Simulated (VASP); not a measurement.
Write the native input for VASP 6.6.1 that does the following.

```
Task                   : relaxation of cell and atoms
Functional             : PBE
Potentials or basis    : VASP PAW PBE potentials, release 64 (Rb_sv, V_sv)
Cutoff                 : 600 eV
k mesh                 : 4 × 4 × 4
Occupations            : gaussian, width 0.1 eV
Spin                   : collinear spin, ferromagnetic start
Starting moments       : [0.18, 0.18, 2.41, 2.41, 2.41, 2.41] μB
Dipole correction      : no
Further INCAR settings : ALGO = Normal; EDIFF = 1e-07; IBRION = 2; EDIFFG = -0.04; NSW = 90; ISIF = 3
```

The structure of RbV2 lies in POSCAR:

```
RbV2
1.0
    0.0000000000      4.0700963441      4.0700963441
    4.0700963441      0.0000000000      4.0700963441
    4.0700963441      4.0700963441      0.0000000000
Rb V
2 4
Direct
    0.0000000000      0.0000000000      0.0000000000
    0.2500000000      0.2500000000      0.2500000000
    0.6250000000      0.6250000000      0.6250000000
    0.1250000000      0.6250000000      0.6250000000
    0.6250000000      0.6250000000      0.1250000000
    0.6250000000      0.1250000000      0.6250000000
```

These files were run (other wordings do the same):

INCAR

```
SYSTEM = RbV2
PREC = Accurate
ENCUT = 600
EDIFF = 1E-7
ISMEAR = 0
SIGMA = 0.1
LREAL = .FALSE.
LASPH = .TRUE.
NELM = 150
ALGO = Normal
ISIF = 3
LWAVE = .FALSE.
LCHARG = .FALSE.
ISPIN = 2
MAGMOM = 0.18 0.18 2.41 2.41 2.41 2.41
LORBIT = 11
LMAXMIX = 4
GGA = PE
IBRION = 2
NSW = 90
EDIFFG = -0.04
```

KPOINTS

```
Automatic mesh
0
G
  4 4 4
  0 0 0
```

Potentials or basis: VASP PAW PBE potentials, release 64 (Rb_sv, V_sv).

Command:

```sh
$ cat potpaw_PBE.64/Rb_sv/POTCAR potpaw_PBE.64/V_sv/POTCAR > POTCAR
$ mpirun -np 1 vasp_std > vasp.out
```

It gave:

```yaml
Relaxed_volume: 27.47 Å³/atom
Relaxed_cell: a = 6.154 Å, b = 6.154 Å, c = 6.154 Å, α = 60.00°, β = 60.00°, γ = 60.00°
Space_group_after_relaxing_to_0.1_Å: Fd-3m (No. 227)
Energy_gained_by_relaxing: 70.7 meV/atom
Ionic_steps: 5
Pressure_after_relaxing: 0.0 GPa
Net_moment: 14.20 μB per cell
Site_moments: Rb +0.08; V +2.67 μB
Valence_electrons_inside_the_program's_atomic_spheres: Rb 7.34; V 11.30
```

Caveat: the volume moved by over 15 % at a fixed basis, so the end points are rough.

Run time: 30 min on 1 thread of Intel Xeon 8259CL (shared host), peak memory 0.46 GiB.
